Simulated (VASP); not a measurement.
# CoSi2 (I4/mmm) in VASP: a series of runs

Runs on CoSi2. Level: PBEsol. Tasks: single point.

Everything below comes from runs of VASP 6.6.1. Logs are shortened: lines on timing, memory, paths and dates and some standing lists are left out, and cuts for length are marked.

## (1) The cell of the first run

The structure is tetragonal, space group I4/mmm (No. 139). The conventional cell has a = 3.799 Å, b = 3.799 Å, c = 5.073 Å, α = 90.00°, β = 90.00°, γ = 90.00°. Co (site symmetry 4/mmm) has 8 Si at 2.28 Å within 3.0 Å. Within 3.0 Å of Si (site symmetry -4m2) lie 4 Co at 2.28 Å and 6 Si at 2.54 to 2.69 Å.

## (2) Single point, PBEsol (uniaxial strain along c: -4.5 %)

File INCAR:

```
SYSTEM = CoSi2
  PREC = Accurate
  ENCUT = 520
  EDIFF = 1E-7
  ISMEAR = 0
  SIGMA = 0.1
  LREAL = .FALSE.
  LASPH = .TRUE.
  NELM = 80
  ALGO = Normal
  ISIF = 2
  LWAVE = .FALSE.
  LCHARG = .TRUE.
  GGA = PS
  LELF = .TRUE.
  LVHAR = .TRUE.
  NBANDS = 26
```

File KPOINTS:

```
regular mesh
0
G
  10 10 8
  0 0 0
```

File POSCAR:

```
CoSi2
1.0
    2.6861368232      2.6861368232      0.0000000000
   -2.6861368232      2.6861368232      0.0000000000
    0.0000000000      0.0000000000      5.0734450753
Co Si
2 4
Direct
    0.0000000000      0.0000000000      0.0000000000
    0.5000000000      0.5000000000      0.5000000000
    0.0000000000      0.5000000000      0.7500000000
    0.5000000000      0.0000000000      0.7500000000
    0.5000000000      0.0000000000      0.2500000000
    0.0000000000      0.5000000000      0.2500000000
```

Potentials or basis: VASP PAW PBE potentials, release 64 (Co, Si).

Command:

```console
cat potpaw_PBE.64/Co/POTCAR potpaw_PBE.64/Si/POTCAR > POTCAR
mpirun -np 1 vasp_std > vasp.out
```

OUTCAR:

```text
SYSTEM = CoSi2
   PREC = Accurate
   ENCUT = 520
   EDIFF = 1E-7
   ISMEAR = 0
   LREAL = .FALSE.
   LASPH = .TRUE.
   NELM = 80
   ISIF = 2
   GGA = PS

 ion  position               nearest neighbor table
   1  0.000  0.000  0.000-   3 2.28   4 2.28   5 2.28   6 2.28   3 2.28   6 2.28   4 2.28   5 2.28

   2  0.500  0.500  0.500-   3 2.28   4 2.28   5 2.28   6 2.28   4 2.28   5 2.28   3 2.28   6 2.28

   3  0.000  0.500  0.750-   1 2.28   2 2.28   1 2.28   2 2.28   6 2.54   6 2.54   4 2.69   4 2.69
                             4 2.69   4 2.69
   4  0.500  0.000  0.750-   1 2.28   2 2.28   2 2.28   1 2.28   5 2.54   5 2.54   3 2.69   3 2.69
                             3 2.69   3 2.69
   5  0.500  0.000  0.250-   1 2.28   2 2.28   2 2.28   1 2.28   4 2.54   4 2.54   6 2.69   6 2.69
                             6 2.69   6 2.69
   6  0.000  0.500  0.250-   1 2.28   2 2.28   1 2.28   2 2.28   3 2.54   3 2.54   5 2.69   5 2.69
                             5 2.69   5 2.69

  LATTYP: Found a simple tetragonal cell.
 ALAT       =     3.7987711258
 C/A-ratio  =     1.3355490256

  Lattice vectors:

 A1 = (   2.6861368232,   2.6861368232,   0.0000000000)
 A2 = (  -2.6861368232,   2.6861368232,   0.0000000000)
 A3 = (   0.0000000000,   0.0000000000,   5.0734450753)

Analysis of symmetry for initial positions (statically):
=====================================================================
 Subroutine PRICEL returns following result:

  LATTYP: Found a body centered tetragonal cell.
 ALAT       =     3.7987711258
 C/A-ratio  =     1.3355490256

  Lattice vectors:

 A1 = (   0.0000000000,  -2.6861368232,  -2.5367225376)
 A2 = (   0.0000000000,   2.6861368232,  -2.5367225377)
 A3 = (   2.6861368232,   0.0000000000,   2.5367225376)

   2 primitive cells build up your supercell.

 Routine SETGRP: Setting up the symmetry group for a
 simple tetragonal supercell.

 Subroutine GETGRP returns: Found 16 space group operations
 (whereof 16 operations were pure point group operations)
 out of a pool of 16 trial point group operations.

The static configuration has the point symmetry D_4h.

Analysis of symmetry for dynamics (positions and initial velocities):
=====================================================================
 Subroutine PRICEL returns following result:

  LATTYP: Found a body centered tetragonal cell.
 ALAT       =     3.7987711258
 C/A-ratio  =     1.3355490256

  Lattice vectors:

 A1 = (   0.0000000000,  -2.6861368232,  -2.5367225376)
 A2 = (   0.0000000000,   2.6861368232,  -2.5367225377)
 A3 = (   2.6861368232,   0.0000000000,   2.5367225376)

   2 primitive cells build up your supercell.

 Routine SETGRP: Setting up the symmetry group for a
 simple tetragonal supercell.

 Subroutine GETGRP returns: Found 16 space group operations
 (whereof 16 operations were pure point group operations)
 out of a pool of 16 trial point group operations.

The dynamic configuration has the point symmetry D_4h.

 Subroutine INISYM returns: Found 16 space group operations
 (whereof 16 operations are pure point group operations),
 and found     2 'primitive' translations

----------------------------------------------------------------------------------------

                                     Primitive cell

  volume of cell :      36.6066

  direct lattice vectors                    reciprocal lattice vectors
     0.000000000 -2.686136823 -2.536722538     0.186140928 -0.186140928 -0.197104726
     0.000000000  2.686136823 -2.536722538     0.186140928  0.186140928 -0.197104726
     2.686136823  0.000000000  2.536722538     0.372281855  0.000000000  0.000000000

  length of vectors
     3.694630193  3.694630193  3.694630193     0.328857359  0.328857359  0.372281855

  position of ions in fractional coordinates (direct lattice)
     0.000000000  0.000000000  0.000000000
     0.750000000  0.250000000  0.500000000
     0.250000000  0.750000000  0.500000000

  ion indices of the primitive-cell ions
   primitive index   ion index
                 1           1
                 2           3
                 3           4

----------------------------------------------------------------------------------------

 KPOINTS: regular mesh

Automatic generation of k-mesh.
 Grid dimensions read from file:
 generate k-points for:   10   10    8

 Generating k-lattice:

  Cartesian coordinates                     Fractional coordinates (reciprocal lattice)
     0.018614093  0.018614093  0.000000000     0.100000000  0.000000000  0.000000000
    -0.018614093  0.018614093  0.000000000     0.000000000  0.100000000  0.000000000
     0.000000000  0.000000000  0.024638091     0.000000000  0.000000000  0.125000000

  Length of vectors
     0.026324302  0.026324302  0.024638091

  Shift w.r.t. Gamma in fractional coordinates (k-lattice)
     0.000000000  0.000000000  0.000000000

 Subroutine IBZKPT returns following result:
 ===========================================

 Found    105 irreducible k-points:

 Following reciprocal coordinates:
            Coordinates               Weight
  0.000000  0.000000  0.000000      1.000000
  0.100000  0.000000  0.000000      4.000000
  0.200000  0.000000  0.000000      4.000000
  0.300000  0.000000  0.000000      4.000000
  0.400000  0.000000  0.000000      4.000000
  0.500000  0.000000  0.000000      2.000000
[... 16 lines left out ...]
  0.100000  0.000000  0.125000      8.000000
  0.200000  0.000000  0.125000      8.000000
 [... further k-points ...]
   k-points           NKPTS =    105   k-points in BZ     NKDIM =    105   number of bands    NBANDS=     26
   number of dos      NEDOS =    301   number of ions     NIONS =      6
   total plane-waves  NPLWV =  31360
   dimension x,y,z NGX =    28 NGY =   28 NGZ =   40
   dimension x,y,z NGXF=    56 NGYF=   56 NGZF=   80
   ions per type =               2   4
   NGX,Y,Z   is equivalent  to a cutoff of  12.25, 12.25, 13.11 a.u.
   NGXF,Y,Z  is equivalent  to a cutoff of  24.51, 24.51, 26.21 a.u.
 SYSTEM =  CoSi2
   PREC   = accura    normal or accurate (medium, high low for compatibility)
   ISTART =      0    job   : 0-new  1-cont  2-samecut
   ICHARG =      2    charge: 1-file 2-atom 10-const
   ISPIN  =      1    spin polarized calculation?
   LNONCOLLINEAR =      F non collinear calculations
   LSORBIT =      F    spin-orbit coupling
   LASPH  =      T    aspherical Exc in radial PAW
   ENCUT  =  520.0 eV  38.22 Ry    6.18 a.u.   7.06  7.06  9.43*2*pi/ulx,y,z
   NELM   =     80;   NELMIN=  2; NELMDL= -5     # of ELM steps
   EDIFF  = 0.1E-06   stopping-criterion for ELM
   LREAL  =      F    real-space projection
   EDIFFG = 0.1E-05   stopping-criterion for IOM
   NSW    =      0    number of steps for IOM
   IBRION =     -1    ionic relax: 0-MD 1-quasi-New 2-CG
   NFREE  =      0    steps in history (QN), initial steepest desc. (CG)
   ISIF   =      2    stress and relaxation
   ISYM   =      2    0-nonsym 1-usesym 2-fastsym
   POTIM  = 0.5000    time-step for ionic-motion
   TEBEG  =    0.0;   TEEND  =   0.0 temperature during run
   PSTRESS=    0.0 pullay stress
   NELECT =      34.0000    total number of electrons
   NUPDOWN=      -1.0000    fix difference up-down
   EMIN   =  10.00;   EMAX   =-10.00  energy-range for DOS
   EFERMI =   0.00;   METHOD = LEGACY
   ISMEAR =     0;   SIGMA  =   0.10  broadening in eV -4-tet -1-fermi 0-gaus
   EFERMI_NEDOS =   21; number of points for ismear=-14 and -15
   IALGO  =     38    algorithm
   IMIX   =      4    mixing-type and parameters
     AMIX     =   0.40;   BMIX     =  1.00
     AMIX_MAG =   1.60;   BMIX_MAG =  1.00
  volume/ion in A,a.u.               =      12.20        82.34
  Fermi-wavevector in a.u.,A,eV,Ry     =   1.267763  2.395725 21.867596  1.607223
  Thomas-Fermi vector in A             =   2.400894
   LORBIT       =      0    0 simple, 1 ext, 2 COOP (PROOUT), +10 PAW based schemes
   GGA     = PS    functional components
   LHFCALC =     F    Hartree Fock is set to
   AEXX    =    0.0000 exact exchange contribution
   IVDW    =     0    specifies the selected vdW correction
   LEPSILON=     F    determine dielectric tensor
   LRPA    =     F    only Hartree local field effects (RPA)
 non-spin polarized calculation
 Gauss-broadening in eV      SIGMA  =   0.10
  energy-cutoff  :      520.00
  volume of cell :       73.21
 maximum number of plane-waves:      1992
   NGX = 15   NGY = 15   NGZ = 19

 number of electron      34.0000009 magnetization

 Free energy of the ion-electron system (eV)
  ---------------------------------------------------
  ext. energy  EPLUGINS =         0.00000000
  ---------------------------------------------------
  free energy    TOTEN  =       -41.87985621 eV

  energy without entropy =      -41.86927966  energy(sigma->0) =      -41.87456793

 E-fermi :  10.6279     XC(G=0): -12.0778

 val. band max:       10.6168896397   @ k =   0.2000   0.1000   0.1250
 cond. band min:      10.6508233806   @ k =   0.2000   0.0000   0.1250
 fundamental gap:      0.0339337409
 Fermi energy:        10.6279250975

 k-point     1 :       0.0000    0.0000    0.0000
  band No.  band energies     occupation
      1      -2.8542      2.00000
      2       2.0544      2.00000
      3       3.1725      2.00000
      4       3.6117      2.00000
      5       6.1756      2.00000
      6       6.4639      2.00000
[... 18 lines left out ...]
     25      15.8383      0.00000
     26      15.8383      0.00000

 k-point     2 :       0.1000    0.0000    0.0000
  band No.  band energies     occupation
      1      -2.7534      2.00000
      2       2.1269      2.00000
      3       3.2568      2.00000
      4       3.3644      2.00000
      5       6.1780      2.00000
      6       6.2744      2.00000
[... 18 lines left out ...]
     25      15.4803      0.00000
[... 608 lines left out ...]
     25      15.8342      0.00000
     26      16.2852      0.00000

 k-point    24 :       0.2000    0.0000    0.1250
  band No.  band energies     occupation
      1      -2.3649      2.00000
      2       1.6081      2.00000
      3       2.6918      2.00000
      4       4.3568      2.00000
      5       5.4066      2.00000
      6       6.3921      2.00000
[... 18 lines left out ...]
     25      16.2345      0.00000
     26      17.1353      0.00000

 [... further k-points ...]

------------------------ aborting loop because EDIFF is reached ----------------------------------------

  FORCE on cell =-STRESS in cart. coord.  units (eV):
  Direction    XX          YY          ZZ          XY          YZ          ZX
  --------------------------------------------------------------------------------------
  -------------------------------------------------------------------------------------
  Total        1.2452528      1.2452528      4.6866688      0.0000000      0.0000000     -0.0000000
  in kB       27.2507770     27.2507770    102.5617973      0.0000000      0.0000000     -0.0000000
  external PRESSURE =      52.3544504 kB  Pullay stress =       0.0000000 kB

 VOLUME and BASIS-vectors are now :
 -----------------------------------------------------------------------------
  energy-cutoff  :      520.00
  volume of cell :       73.21
      direct lattice vectors                 reciprocal lattice vectors
     2.686136823  2.686136823  0.000000000     0.186140928  0.186140928  0.000000000
    -2.686136823  2.686136823  0.000000000    -0.186140928  0.186140928  0.000000000
     0.000000000  0.000000000  5.073445075     0.000000000  0.000000000  0.197104726

 POSITION                                       TOTAL-FORCE (eV/Angst)
 -----------------------------------------------------------------------------------
      0.00000      0.00000      0.00000        -0.000000      0.000000     -0.000000
      0.00000      2.68614      2.53672        -0.000000      0.000000      0.000000
     -1.34307      1.34307      3.80508        -0.000000     -0.000000      0.000000
      1.34307      1.34307      3.80508         0.000000      0.000000     -0.000000
      1.34307      1.34307      1.26836        -0.000000     -0.000000     -0.000000
     -1.34307      1.34307      1.26836         0.000000     -0.000000     -0.000000
 -----------------------------------------------------------------------------------
    total drift:                               -0.000000      0.000000      0.000000

  FREE ENERGIE OF THE ION-ELECTRON SYSTEM (eV)
  ---------------------------------------------------
  free  energy   TOTEN  =       -41.8798562075 eV

  energy  without entropy=      -41.8692796588  energy(sigma->0) =      -41.87456793
```

It took 5.8 min on 1 thread of Intel Xeon 8259CL, shared host; peak memory 0.29 GiB.

Results:

| Quantity | Value |
| --- | --- |
| Free energy | -41.8799 eV |
| Pressure | 5.2 GPa |
| Band gap on the k mesh | zero (bands 17 and 18 overlap by 2.99 eV) |

Stress tensor (GPa, compression positive):
```
 2.73  0.00  0.00
 0.00  2.73  0.00
 0.00  0.00 10.26
```

Caveat: the cell differs from its parent crystal (uniaxial strain along c: -4.5 %); the stress differs along the axes, from 3 to 10 GPa; the PAW data sets were made with another functional, which shifts forces and pressure a little; the run has no spin polarisation.

(Continued in part 2 of 2.)

The gap in the log of VASP goes by the Fermi energy; the results here count the filled bands.